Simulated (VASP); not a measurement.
Runs of VASP 6.6.1 on W. The structure is that of space group Im-3m (No. 229), or close to it. The cells are those of the table. 

```csv
level,cell,k mesh,grid for exact exchange (PRECFOCK),share of exact exchange,gap on the mesh (eV),pressure (GPa)
r2SCAN,"a = 2.630 Å, angles 109.5°, 1 atom",23 × 23 × 23,-,-,none,(b)
r2SCAN0,"a = 2.745 Å, angles 109.5°, 1 atom",7 × 7 × 7,Normal,0.25,none,-2.7
r2SCAN,"a = 2.781 Å, angles 109.5°, 1 atom",23 × 23 × 23,-,-,none,-10.8
r2SCAN,"a = 2.851 Å, angles 109.5°, 1 atom",23 × 23 × 23,-,-,none,(a)
r2SCAN,"a = 2.816 Å, angles 109.5°, 1 atom",23 × 23 × 23,-,-,none,-20.3
```

Alike in all rows: task single point; potentials or basis VASP PAW PBE potentials, release 64 (W_sv); no spin polarisation; cutoff (eV) 520; smearing fermi-dirac 0.1 eV.

Question: Fill in the values left out.

Answer: (a) -28.1; (b) 54.7.

Caveats: some runs use coarse meshes; the PAW data sets were made with another functional, which shifts forces and pressure a little; spin-orbit coupling is left out, which moves the levels of the heavy elements; the cell stands under tension (at least some runs); the cell stands under pressure (at least some runs).

A k mesh can miss the band edges, and the runs leave out spin-orbit coupling on W.

A gap of «none» marks levels without a gap at the run's occupations.

Wall times: r2SCAN single point (4 runs), 2.9 to 3.3 min each on one MPI rank of Intel Xeon 8481C; r2SCAN0 single point, 27 min on one MPI rank of Intel Xeon Platinum 8259CL (Skylake/Cascade Lake). Launch command: `mpirun -np 1 vasp_std > vasp.out`. The times give a sense of scale, and aren't a controlled comparison. The hosts were shared with other jobs, which can slow a run.
